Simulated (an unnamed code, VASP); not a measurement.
## TiO2: VASP beside the unnamed code

INCAR

```
PREC     = Accurate       # precision mode
ENCUT    = 520            # plane-wave cutoff, eV
EDIFF    = 1E-6           # SCF threshold, eV
ISMEAR   = 0              # smearing method
SIGMA    = 0.05           # smearing width, eV
LREAL    = False          # projectors in reciprocal space
LASPH    = True           # aspherical terms in the spheres
NELM     = 150            # most SCF steps
ALGO     = Normal         # electronic algorithm
ISIF     = 2              # what is computed and relaxed
LWAVE    = False          # write WAVECAR
LCHARG   = False          # write CHGCAR
LMAXMIX  = 4              # l up to which the mixer works
LDAU     = True           # DFT+U
LDAUTYPE = 2            
LDAUL    = 2 -1           # shell
LDAUU    = 4 0            # U, eV
LDAUJ    = 0 0          
LDAUPRINT= 1            
GGA      = PE             # functional
IVDW     = 12             # dispersion correction
NBANDS   = 19             # bands
```

The input KPOINTS:

```
Automatic mesh
0
Gamma
  12 12 12
```

POSCAR

```
TiO2
1.0
    1.3767220016      0.7948508182      5.3751816015
   -1.3767220016      0.7948508182      5.3751816015
    0.0000000000     -1.5897016364      5.3751816015
Ti O
1 2
Direct
    0.0000000000      0.0000000000      0.0000000000
    0.6017580785      0.6017580785      0.6017580785
    0.3982419215      0.3982419215      0.3982419215
```

Input for the unnamed code:

```yaml
crystal:
  lattice:
    - [1.3767220016, 0.7948508182, 5.3751816015]
    - [-1.3767220016, 0.7948508182, 5.3751816015]
    - [0.0, -1.5897016364, 5.3751816015]
  atoms:
    - { symbol: Ti, position: [0.0, 0.0, 0.0] }
    - { symbol: O, position: [0.6017580785, 0.6017580785, 0.6017580785] }
    - { symbol: O, position: [0.3982419215, 0.3982419215, 0.3982419215] }
basis:
  ecutwfc: 520.0
kpoints:
  mp_grid: { grid: [12, 12, 12] }
hamiltonian:
  xc: pbe
  pseudopotentials: { kind: paw, paw: { folder: soft_1 } }
  dispersion: d3bj
  hubbard: { sites: [{ species: Ti, l: d, u_eff: 4.0 }] }
scf:
  occupations: { method: gaussian, width: 0.05 }
output:
  forces: true
  stress: true
  eigenvalues: true
```

Alike in both runs: task single point; functional PBE; dispersion D3(BJ); k mesh 12 × 12 × 12; occupations gaussian, width 0.05 eV; no spin polarisation; Hubbard terms Ti d U = 4.0 eV.

|  | VASP | unnamed code |
| --- | --- | --- |
| version | VASP 6.6.1 | unnamed code |
| potentials or method | VASP PAW PBE potentials, release 64 (Ti_sv, O) | scalar-relativistic, plane waves, PAW |
| plane-wave cutoff (eV) | 520 | 520 |
| valence electrons in the cell | 24 | 24 |

The unnamed code gave:

- gap on the k mesh at the Fermi level (eV): 3.17
- least direct gap on the mesh (eV): 3.67
- rms of the force components (eV/Å): 0.220

Problem. Which values does VASP return?

Solution. gap on the k mesh at the Fermi level (eV): 3.26; least direct gap on the mesh (eV): 3.79; rms of the force components (eV/Å): 0.478.

The programs project onto different local orbitals, so the same U acts differently, and such runs can settle in different states. Atom by atom the forces differ by 0.258 eV/Å (rms over components).

Cost of the runs:

|  | VASP | unnamed code |
| --- | --- | --- |
| wall time | not given | 21 s |
| run on | 1 core | 1 thread |
| processor | Intel Xeon 6975P-C (Granite Rapids) | Arm Neoverse N1 |
| launch command | `mpirun -np 1 vasp_std > vasp.out` | `dft run input.yaml --threads 1 --pin off --max-ram 2048MiB --backend cpu --events-out ev --progress --plain --runs-dir out` |

Each run was timed once on a host shared with other jobs, which can slow it. A run may also have computed things that aren't shown. The unnamed code was a development build. These times show the scale of the cost.
